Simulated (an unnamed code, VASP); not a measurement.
Two plane-wave programs on V

```
V
1.0
     2.62381    0.00000    0.00000
    -1.31191    2.27229    0.00000
     0.00000    0.00000   23.24134
V
10
Direct
  0.00000 0.00000 0.99957
  0.33333 0.66667 0.09965
  0.00000 0.00000 0.20000
  0.33333 0.66667 0.30035
  0.00000 0.00000 0.40043
  0.66667 0.33333 0.50033
  0.33333 0.66667 0.60012
  0.00000 0.00000 0.70000
  0.33333 0.66667 0.79988
  0.66667 0.33333 0.89967
```

Alike in both runs: functional PBE; k mesh 18 × 18 × 2; occupations gaussian, width 0.1 eV; no spin polarisation.

The unnamed code relaxed the structure, and its values are those at the end. VASP's run is a single point on that final structure, the one shown.

```csv
,VASP,unnamed code
version,VASP 6.6.1,unnamed code
potentials or method,"VASP PAW PBE potentials, release 64 (V_sv)","scalar-relativistic, plane waves, PAW"
plane-wave cutoff (eV),520,420
valence electrons in the cell,130,130
```

```tsv
	VASP	unnamed code	unnamed code less VASP
gap on the k mesh at the Fermi level (eV)	none	none	-
pressure (GPa)	0.2	0.0	-0.22
```

A gap of «none» marks a metal or a gap that the smearing closes.

Time and hardware:

- unnamed code: 5.1 min of wall time on 2 threads of an Arm Neoverse V1, started by `dft run input.yaml --threads 2 --pin off --max-ram 4096MiB --backend cpu --events-out ev --progress --plain --runs-dir out`.

Each run was timed once on a host shared with other jobs, which can slow it. The unnamed code's time covers its whole relaxation, of 6 steps. The unnamed code was a development build.
